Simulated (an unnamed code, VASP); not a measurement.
## Two plane-wave programs on Cu

```
Cu
1.0
     0.00000    1.81480    1.81480
     1.81480    0.00000    1.81480
     1.81480    1.81480    0.00000
Cu
1
Direct
  0.00000 0.00000 0.00000
```

Alike in both runs: functional PBE; k mesh 20 × 20 × 20; occupations fermi-dirac, width 0.1 eV; no spin polarisation.

The unnamed code relaxed the structure, and its values are those at the end. VASP's run is a single point on that final structure, the one shown.

|  | VASP | unnamed code |
| --- | --- | --- |
| version | VASP 6.6.1 | unnamed code |
| potentials or method | VASP PAW PBE potentials, release 64 (Cu) | PAW with the unnamed code's default frozen-core files, scalar-relativistic |
| plane-wave cutoff (eV) | 600 | 420 |
| valence electrons in the cell | 11 | 19 |

|  | VASP | unnamed code | unnamed code less VASP |
| --- | --- | --- | --- |
| pressure (GPa) | 0.7 | 0.0 | -0.63 |

VASP's potentials hold 11 valence electrons a cell and the unnamed code's 19, so a difference there can come from the potentials and not from the codes.

How long it took:

|  | unnamed code | VASP |
| --- | --- | --- |
| wall time | 3.4 s | not given |
| run on | 1 thread | 1 core |
| processor | Intel Xeon 6975P-C (Granite Rapids) | Intel Xeon (Emerald Rapids) |
| launch command | `dft run input.yaml --threads 1 --pin off --max-ram 3584MiB --backend cpu --events-out ev --progress --plain --runs-dir out` | `mpirun -np 1 vasp_std > vasp.out` |

Each run was timed once on a shared host, so it is rough. The unnamed code's time covers its whole relaxation, of 3 steps. The unnamed code was a development build.
